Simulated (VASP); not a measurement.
# BeSn2S3 (P4/mmm) in VASP: a series of runs

BeSn2S3 is run at these levels: PBE; tasks: relaxation of cell and atoms, single point.

Program: VASP 6.6.1. These are calculated values, not measurements. Logs are shortened: lines on timing, memory, paths and dates and some standing lists are left out, and cuts for length are marked.

**1. The cell of the first run**

It takes space group P4/mmm (No. 123, tetragonal). The conventional cell has a = 3.710 Å, b = 3.710 Å, c = 11.749 Å, α = 90.00°, β = 90.00°, γ = 90.00°. Be (site symmetry 4/mmm) has 8 S at 3.36 Å and 4 Be at 3.71 Å and 2 Sn at 3.92 Å within 4.4 Å. Within 4.2 Å of Sn (site symmetry 4mm) lie 8 S at 3.19 to 3.27 Å and 5 Sn at 3.71 to 3.91 Å and 1 Be at 3.92 Å. S (site symmetry 4mm) has 4 Sn at 3.19 Å and 4 Be at 3.36 Å and 6 S at 3.71 to 4.20 Å within 4.2 Å. S (site symmetry 4/mmm) has 8 Sn at 3.27 Å and 6 S at 3.71 to 3.77 Å within 4.3 Å.

The cell was generated, and may not be a known phase.

**2. Relaxation of cell and atoms, PBE**

INCAR

```
PREC     = Accurate       # precision mode
ENCUT    = 600            # plane-wave cutoff, eV
EDIFF    = 1E-7           # SCF threshold, eV
ISMEAR   = 0              # smearing method
SIGMA    = 0.15           # smearing width, eV
LREAL    = F              # projectors in reciprocal space
LASPH    = T              # aspherical terms in the spheres
NELM     = 120            # most SCF steps
ALGO     = Normal         # electronic algorithm
ISIF     = 3              # what is computed and relaxed
LWAVE    = F              # write WAVECAR
LCHARG   = F              # write CHGCAR
GGA      = PE             # functional
IBRION   = 2              # ionic algorithm
NSW      = 36             # ionic steps
EDIFFG   = -0.08          # ionic threshold
GGA_COMPAT= F            
NELMIN   = 4
```

KPOINTS

```
regular mesh
0
Gamma
  3 3 1
```

POSCAR

```
BeSn2S3
1.0
    3.7103682200      0.0000000000      0.0000000000
    0.0000000000      3.7103682200      0.0000000000
    0.0000000000      0.0000000000     11.7489317900
Be Sn S
1 2 3
Direct
    0.0000000000      0.0000000000      0.0000000000
    0.0000000000      0.0000000000      0.3334420000
    0.0000000000      0.0000000000      0.6665580000
    0.5000000000      0.5000000000      0.1787200000
    0.5000000000      0.5000000000      0.5000000000
    0.5000000000      0.5000000000      0.8212800000
```

Potentials or basis: VASP PAW PBE potentials, release 64 (Be, Sn_d, S).

Started as:

```bash
> cat potpaw_PBE.64/Be/POTCAR potpaw_PBE.64/Sn_d/POTCAR potpaw_PBE.64/S/POTCAR > POTCAR
> mpirun -np 1 vasp_std > vasp.out
```

OUTCAR:

```text
PREC = Accurate
   ENCUT = 600
   EDIFF = 1E-7
   ISMEAR = 0
   LREAL = F
   LASPH = T
   NELM = 120
   ISIF = 3
   GGA = PE
   IBRION = 2
   NSW = 36
   EDIFFG = -0.08
   NELMIN = 4

 ion  position               nearest neighbor table
   1  0.000  0.000  0.000-
   2  0.000  0.000  0.333-   4 3.19   4 3.19   4 3.19   4 3.19   5 3.27   5 3.27   5 3.27   5 3.27

   3  0.000  0.000  0.667-   6 3.19   6 3.19   6 3.19   6 3.19   5 3.27   5 3.27   5 3.27   5 3.27

   4  0.500  0.500  0.179-   2 3.19   2 3.19   2 3.19   2 3.19
   5  0.500  0.500  0.500-   2 3.27   3 3.27   2 3.27   3 3.27   2 3.27   3 3.27   2 3.27   3 3.27

   6  0.500  0.500  0.821-   3 3.19   3 3.19   3 3.19   3 3.19

  LATTYP: Found a simple tetragonal cell.
 ALAT       =     3.7103682200
 C/A-ratio  =     3.1665136971

  Lattice vectors:

 A1 = (   3.7103682200,   0.0000000000,   0.0000000000)
 A2 = (   0.0000000000,   3.7103682200,   0.0000000000)
 A3 = (   0.0000000000,   0.0000000000,  11.7489317900)

Analysis of symmetry for initial positions (statically):
=====================================================================
 Subroutine PRICEL returns:
 Original cell was already a primitive cell.

 Routine SETGRP: Setting up the symmetry group for a
 simple tetragonal supercell.

 Subroutine GETGRP returns: Found 16 space group operations
 (whereof 16 operations were pure point group operations)
 out of a pool of 16 trial point group operations.

The static configuration has the point symmetry D_4h.

Analysis of symmetry for dynamics (positions and initial velocities):
=====================================================================
 Subroutine PRICEL returns:
 Original cell was already a primitive cell.

 Routine SETGRP: Setting up the symmetry group for a
 simple tetragonal supercell.

 Subroutine GETGRP returns: Found 16 space group operations
 (whereof 16 operations were pure point group operations)
 out of a pool of 16 trial point group operations.

The dynamic configuration has the point symmetry D_4h.

 Subroutine INISYM returns: Found 16 space group operations
 (whereof 16 operations are pure point group operations),
 and found     1 'primitive' translations

----------------------------------------------------------------------------------------

                                     Primitive cell

  volume of cell :     161.7456

  direct lattice vectors                    reciprocal lattice vectors
     3.710368220  0.000000000  0.000000000     0.269515029  0.000000000  0.000000000
     0.000000000  3.710368220  0.000000000     0.000000000  0.269515029  0.000000000
     0.000000000  0.000000000 11.748931790     0.000000000  0.000000000  0.085114121

  length of vectors
     3.710368220  3.710368220 11.748931790     0.269515029  0.269515029  0.085114121

  position of ions in fractional coordinates (direct lattice)
     0.000000000  0.000000000  0.000000000
     0.000000000  0.000000000  0.333442000
     0.000000000  0.000000000  0.666558000
     0.500000000  0.500000000  0.178720000
     0.500000000  0.500000000  0.500000000
     0.500000000  0.500000000  0.821280000

  ion indices of the primitive-cell ions
   primitive index   ion index
                 1           1
                 2           2
                 3           3
                 4           4
                 5           5
                 6           6

----------------------------------------------------------------------------------------

 KPOINTS: regular mesh

Automatic generation of k-mesh.
 Grid dimensions read from file:
 generate k-points for:    3    3    1

 Generating k-lattice:

  Cartesian coordinates                     Fractional coordinates (reciprocal lattice)
     0.089838343  0.000000000  0.000000000     0.333333333  0.000000000  0.000000000
     0.000000000  0.089838343  0.000000000     0.000000000  0.333333333  0.000000000
     0.000000000  0.000000000  0.085114121     0.000000000  0.000000000  1.000000000

  Length of vectors
     0.089838343  0.089838343  0.085114121

  Shift w.r.t. Gamma in fractional coordinates (k-lattice)
     0.000000000  0.000000000  0.000000000

 Subroutine IBZKPT returns following result:
 ===========================================

 Found      3 irreducible k-points:

 Following reciprocal coordinates:
            Coordinates               Weight
  0.000000  0.000000  0.000000      1.000000
  0.333333  0.000000  0.000000      4.000000
  0.333333  0.333333  0.000000      4.000000
   k-points           NKPTS =      3   k-points in BZ     NKDIM =      3   number of bands    NBANDS=     28
   number of dos      NEDOS =    301   number of ions     NIONS =      6
   total plane-waves  NPLWV =  86400
   dimension x,y,z NGX =    30 NGY =   30 NGZ =   96
   dimension x,y,z NGXF=    60 NGYF=   60 NGZF=  192
   ions per type =               1   2   3
   NGX,Y,Z   is equivalent  to a cutoff of  13.44, 13.44, 13.58 a.u.
[... 19 lines left out ...]
   POTIM  = 0.5000    time-step for ionic-motion
   TEBEG  =    0.0;   TEEND  =   0.0 temperature during run
   PSTRESS=    0.0 pullay stress
   NELECT =      48.0000    total number of electrons
   NUPDOWN=      -1.0000    fix difference up-down
   EMIN   =  10.00;   EMAX   =-10.00  energy-range for DOS
   EFERMI =   0.00;   METHOD = LEGACY
   ISMEAR =     0;   SIGMA  =   0.15  broadening in eV -4-tet -1-fermi 0-gaus
   EFERMI_NEDOS =   21; number of points for ismear=-14 and -15
   IALGO  =     38    algorithm
   IMIX   =      4    mixing-type and parameters
     AMIX     =   0.40;   BMIX     =  1.00
     AMIX_MAG =   1.60;   BMIX_MAG =  1.00
  volume/ion in A,a.u.               =      26.96       181.92
  Fermi-wavevector in a.u.,A,eV,Ry     =   1.091971  2.063526 16.223596  1.192401
  Thomas-Fermi vector in A             =   2.228227
   LORBIT       =      0    0 simple, 1 ext, 2 COOP (PROOUT), +10 PAW based schemes
   GGA     = PE    functional components
   LHFCALC =     F    Hartree Fock is set to
   AEXX    =    0.0000 exact exchange contribution
   IVDW    =     0    specifies the selected vdW correction
   LEPSILON=     F    determine dielectric tensor
   LRPA    =     F    only Hartree local field effects (RPA)
 conjugate gradient relaxation of ions
 non-spin polarized calculation
 Gauss-broadening in eV      SIGMA  =   0.15
  energy-cutoff  :      600.00
  volume of cell :      161.75
 maximum number of plane-waves:      5479
 NGX is ok and might be reduce to    30

--------------------------------------- Ionic step        1  -------------------------------------------

 number of electron      47.9999988 magnetization

 Free energy of the ion-electron system (eV)
  ---------------------------------------------------
  ext. energy  EPLUGINS =         0.00000000
  ---------------------------------------------------
  free energy    TOTEN  =       -19.93500391 eV

  energy without entropy =      -19.83377769  energy(sigma->0) =      -19.88439080

 E-fermi :   3.2527     XC(G=0):  -8.9477

 val. band max:        3.1918731437   @ k =   0.3333   0.0000   0.0000
 cond. band min:       3.2532199924   @ k =   0.3333   0.0000   0.0000
 fundamental gap:      0.0613468487
 Fermi energy:         3.2526565840

 k-point     1 :       0.0000    0.0000    0.0000
  band No.  band energies     occupation
      1     -17.9362      2.00000
      2     -17.9356      2.00000
      3     -17.9290      2.00000
      4     -17.9143      2.00000
      5     -17.8854      2.00000
      6     -17.8854      2.00000
[... 159 lines left out ...]
  energy  without entropy=      -20.8607616960  energy(sigma->0) =      -20.90551092

--------------------------------------- Ionic step        3  -------------------------------------------

 number of electron      48.0000003 magnetization

 E-fermi :   5.6891     XC(G=0):  -9.9478

 val. band max:        5.6276110427   @ k =   0.3333   0.0000   0.0000
 cond. band min:       5.7219640755   @ k =   0.3333   0.0000   0.0000
 fundamental gap:      0.0943530328
 Fermi energy:         5.6890795440

 k-point     1 :       0.0000    0.0000    0.0000
  band No.  band energies     occupation
      1     -15.4657      2.00000
      2     -15.4639      2.00000
      3     -15.4146      2.00000
      4     -15.3829      2.00000
      5     -15.3379      2.00000
      6     -15.3379      2.00000
[... 115 lines left out ...]
  FREE ENERGIE OF THE ION-ELECTRON SYSTEM (eV)
  ---------------------------------------------------
  free  energy   TOTEN  =       -20.9883381652 eV

  energy  without entropy=      -20.9039494414  energy(sigma->0) =      -20.94614380

[... ionic steps 4 to 9 ...]

--------------------------------------- Ionic step       10  -------------------------------------------

 number of electron      48.0000009 magnetization

------------------------ aborting loop because EDIFF is reached ----------------------------------------

  FORCE on cell =-STRESS in cart. coord.  units (eV):
  Direction    XX          YY          ZZ          XY          YZ          ZX
  --------------------------------------------------------------------------------------
  -------------------------------------------------------------------------------------
  Total        0.4891027      0.4891027     -0.6820324      0.0000000     -0.0000000      0.0000000
  in kB        6.4749535      6.4749535     -9.0290402      0.0000000     -0.0000000      0.0000000
  external PRESSURE =       1.3069556 kB  Pullay stress =       0.0000000 kB
[... 65 lines left out ...]
  energy  without entropy=      -21.6801301729  energy(sigma->0) =      -21.68604687

--------------------------------------- Ionic step       12  -------------------------------------------

 number of electron      48.0000006 magnetization

 Free energy of the ion-electron system (eV)
  ---------------------------------------------------
  ext. energy  EPLUGINS =         0.00000000
  ---------------------------------------------------
  free energy    TOTEN  =       -21.69552749 eV

  energy without entropy =      -21.68779137  energy(sigma->0) =      -21.69165943

 E-fermi :   6.6100     XC(G=0): -10.1875

 val. band max:        6.4613017818   @ k =   0.0000   0.0000   0.0000
 cond. band min:       6.7557833320   @ k =   0.0000   0.0000   0.0000
 fundamental gap:      0.2944815502
 Fermi energy:         6.6099779840

 k-point     1 :       0.0000    0.0000    0.0000
  band No.  band energies     occupation
      1     -15.1078      2.00000
      2     -15.1063      2.00000
      3     -15.0354      2.00000
      4     -15.0077      2.00000
      5     -14.9613      2.00000
      6     -14.9613      2.00000
[... 115 lines left out ...]
  FREE ENERGIE OF THE ION-ELECTRON SYSTEM (eV)
  ---------------------------------------------------
  free  energy   TOTEN  =       -21.6955274910 eV

  energy  without entropy=      -21.6877913667  energy(sigma->0) =      -21.69165943

 reached required accuracy - stopping structural energy minimisation
```

Wall time 4.4 min (1 thread of Intel Xeon 8481C, shared host); peak memory 0.3 GiB.

Results:

- Free energy: -21.6955 eV
- Relaxed volume: 20.23 Å³/atom
- Relaxed cell: a = 3.427 Å, b = 3.427 Å, c = 10.338 Å, α = 90.00°, β = 90.00°, γ = 90.00°
- Space group after relaxing (to 0.1 Å): P4/mmm (No. 123)
- Energy gained by relaxing: 293.4 meV/atom
- Ionic steps: 12
- Pressure after relaxing: -0.1 GPa
- Largest force after relaxing: 0.079 eV/Å
- Band gap on the k mesh: 0.29 eV

Forces on the atoms (eV/Å):
```
Be   0.000  0.000  0.000
Sn   0.000  0.000  0.009
Sn   0.000  0.000 -0.009
S    0.000  0.000 -0.079
S    0.000  0.000  0.000
S    0.000  0.000  0.079
```

The path:
| step | energy change (eV) | largest force (eV/Å) | pressure (GPa) | volume (Å³) |
| --- | --- | --- | --- | --- |
| 1 | 0.0000 | 0.2918 | -7.86 | 161.75 |
| 2 | -1.0153 | 1.0129 | -1.99 | 132.71 |
| 3 | -1.0533 | 1.2098 | -0.07 | 127.60 |
| 4 | -1.2869 | 1.3568 | 0.14 | 124.51 |
| 5 | -1.5237 | 0.9124 | 2.80 | 118.25 |
| 6 | -1.6633 | 0.4023 | 1.03 | 120.95 |
| 7 | -1.7005 | 0.2963 | -0.38 | 123.43 |
| 8 | -1.7007 | 0.2945 | -0.27 | 123.24 |
| 9 | -1.7224 | 0.2023 | -0.20 | 122.71 |
| 10 | -1.7562 | 0.1425 | 0.13 | 121.02 |
| 11 | -1.7570 | 0.0509 | -0.19 | 121.72 |
| 12 | -1.7605 | 0.0792 | -0.07 | 121.40 |

Final structure:
```
Be Sn S
1.0
     3.42679    0.00000    0.00000
     0.00000    3.42679    0.00000
     0.00000    0.00000   10.33837
Be Sn S
1 2 3
Cartesian
  0.0000 0.0000 0.0000
  0.0000 0.0000 3.3237
  0.0000 0.0000 7.0147
  1.7134 1.7134 1.5193
  1.7134 1.7134 5.1692
  1.7134 1.7134 8.8191
```

Caveat: the k points lie up to 0.61 Å⁻¹ apart in the final cell; the volume moved by over 15 % at a fixed basis, so the end points are rough; semilocal functionals underestimate gaps, and a narrow one can read as zero; spin-orbit coupling is left out, which moves the levels of the heavy elements; the relaxation stopped at a loose force limit of 0.08 eV/Å, so its end isn't a converged minimum. A k mesh can miss the band edges.

**3. Single point, PBE**

This run uses another cell than the first one, of 37.94 Å³/atom.

INCAR

```
SYSTEM = BeSn2S3
  PREC = Accurate
  ENCUT = 600
  EDIFF = 1E-6
  ISMEAR = 0
  SIGMA = 0.15
  LREAL = .FALSE.
  LASPH = .TRUE.
  NELM = 120
  ALGO = Normal
  ISIF = 2
  LWAVE = .FALSE.
  LCHARG = .FALSE.
  GGA = PE
  NBANDS = 33
  GGA_COMPAT = .FALSE.
```

KPOINTS

```
regular mesh
0
G
  3 3 2
  0 0 0
```

POSCAR

```
BeSn2S3
1.0
    5.2819783216      0.0000000000      0.0000000000
    0.0000000000      5.2819783216      0.0000000000
    0.0000000000      0.0000000000      8.1587694421
Be Sn S
1 2 3
Direct
    0.5000000000      0.5000000000      0.5000000000
    0.5000000000      0.0000000000      0.5000000000
    0.0000000000      0.5000000000      0.5000000000
    0.0000000000      0.0000000000      0.5000000000
    0.0000000000      0.0000000000      0.1197132983
    0.0000000000      0.0000000000      0.8802867017
```

Potentials or basis: VASP PAW PBE potentials, release 64 (Be, Sn_d, S).

Started as:

```bash
> cat potpaw_PBE.64/Be/POTCAR potpaw_PBE.64/Sn_d/POTCAR potpaw_PBE.64/S/POTCAR > POTCAR
> mpirun -np 1 vasp_std > vasp.out
```

Run time: 45 s. Hardware: 1 thread of Intel Xeon 8481C, shared host; peak memory 0.36 GiB.

Results (log left out):

```
Free energy            : -21.0376 eV
Pressure               : 0.0 GPa
Largest force          : 0.198 eV/Å
Band gap on the k mesh : zero (bands 24 and 25 overlap by 0.14 eV)
```

Forces in eV/Å, atoms in the order of the input:
```
Be   0.000  0.000  0.000
Sn   0.000  0.000  0.000
Sn   0.000  0.000  0.000
S    0.000  0.000  0.000
S    0.000  0.000 -0.198
S    0.000  0.000  0.198
```

Stress tensor (GPa, compression positive):
```
 0.09  0.00  0.00
 0.00  0.09  0.00
 0.00  0.00 -0.30
```

Levels at points of the mesh, in eV from the Fermi level:
| k point | band 22 | band 23 | band 24 | band 25 | band 26 | band 27 |
| --- | --- | --- | --- | --- | --- | --- |
| (0.00, 0.00, 0.00) | -0.58 | -0.58 | -0.05 | -0.05 | 0.39 | 1.93 |
| (0.00, 0.00, 0.50) | -0.58 | -0.58 | 0.09 | 0.09 | 0.38 | 1.90 |

Caveat: the k points lie up to 0.40 Å⁻¹ apart; semilocal functionals underestimate gaps, and a narrow one can read as zero; spin-orbit coupling is left out, which moves the levels of the heavy elements; this functional lacks dispersion, which binds layers or chains, so the pressure and a relaxed spacing across them are unreliable.

**4. Single point, PBE**

This run uses another cell than the first one, of 29.72 Å³/atom.

INCAR

```
SYSTEM = BeSn2S3
PREC = Accurate
ENCUT = 600
EDIFF = 1E-6
ISMEAR = 0
SIGMA = 0.15
LREAL = .False.
LASPH = .True.
NELM = 120
ALGO = Normal
ISIF = 2
LWAVE = .False.
LCHARG = .True.
GGA = PE
LELF = .True.
LVHAR = .True.
NBANDS = 33
GGA_COMPAT = .False.
```

KPOINTS

```
Automatic mesh
0
Gamma
  3 3 2
  0 0 0
```

POSCAR

```
BeSn2S3
1.0
    3.9478890568      0.0000000000      0.0000000000
    0.0000000000      3.9478890568      0.0000000000
    0.0000000000      0.0000000000     11.4418435630
Be Sn S
1 2 3
Direct
    0.0000000000      0.0000000000      0.5000000000
    0.5000000000      0.5000000000      0.0000000000
    0.5000000000      0.5000000000      0.5000000000
    0.0000000000      0.0000000000      0.6600849844
    0.0000000000      0.0000000000      0.3399150156
    0.0000000000      0.0000000000      0.0000000000
```

Started as:

```bash
> cat potpaw_PBE.64/Be/POTCAR potpaw_PBE.64/Sn_d/POTCAR potpaw_PBE.64/S/POTCAR > POTCAR
> mpirun -np 1 vasp_std > vasp.out
```

It took 52 s on 1 thread of Intel Xeon 8481C, shared host; peak memory 0.31 GiB.

Results (log left out):

| Item | Value |
| --- | --- |
| Free energy | -24.1561 eV |
| Pressure | 0.2 GPa |
| Band gap on the k mesh | 0.40 eV (least direct gap 0.42 eV) |

Stress tensor (GPa, compression positive):
```
0.02 0.00 0.00
0.00 0.02 0.00
0.00 0.00 0.56
```

Levels at points of the mesh, in eV from the valence-band top:
| k point | band 21 | band 22 | band 23 | band 24 | band 25 | band 26 | band 27 | band 28 |
| --- | --- | --- | --- | --- | --- | --- | --- | --- |
| (0.00, 0.00, 0.00) | -2.36 | -2.25 | -1.44 | -1.44 | 0.41 | 2.05 | 2.05 | 2.73 |
| (0.00, 0.00, 0.50) | -2.37 | -2.15 | -1.44 | -1.44 | 0.41 | 2.04 | 2.04 | 2.67 |

Caveat: the k points lie up to 0.53 Å⁻¹ apart; semilocal functionals underestimate gaps, and a narrow one can read as zero; spin-orbit coupling is left out, which moves the levels of the heavy elements; this functional lacks dispersion, which binds layers or chains, so the pressure and a relaxed spacing across them are unreliable.

**5. Overview**

```tsv
task	cell	k mesh	gap on the mesh (eV)	pressure (GPa)	largest force (eV/Å)
relaxation of cell and atoms	relaxed from a = 3.710, b = 3.710, c = 11.749 Å, 6 atoms, atomic positions A	3 × 3 × 1	0.29	-0.1	0.08
single point	a = 5.282, b = 5.282, c = 8.159 Å, 6 atoms, atomic positions B	3 × 3 × 2	none	0.0	0.20
single point	a = 3.948, b = 3.948, c = 11.442 Å, 6 atoms, atomic positions C	3 × 3 × 2	0.40	0.2	-
```

Alike in all rows: level PBE; potentials or basis VASP PAW PBE potentials, release 64 (Be, Sn_d, S); no spin polarisation; cutoff (eV) 600; smearing gaussian 0.15 eV.

Caveats: all runs use coarse meshes; semilocal functionals underestimate gaps, and a narrow one can read as zero; spin-orbit coupling is left out, which moves the levels of the heavy elements; this functional lacks dispersion, which binds layers or chains, so the pressure and a relaxed spacing across them are unreliable (at least some runs); the volume moved by over 15 % at a fixed basis, so the end points are rough (at least some runs); the relaxation stopped at a loose force limit of 0.08 eV/Å, so its end isn't a converged minimum (at least some runs).

Absolute energies hang on the potentials; compare differences alone.

The gap in the log of VASP goes by the Fermi energy; the results here count the filled bands.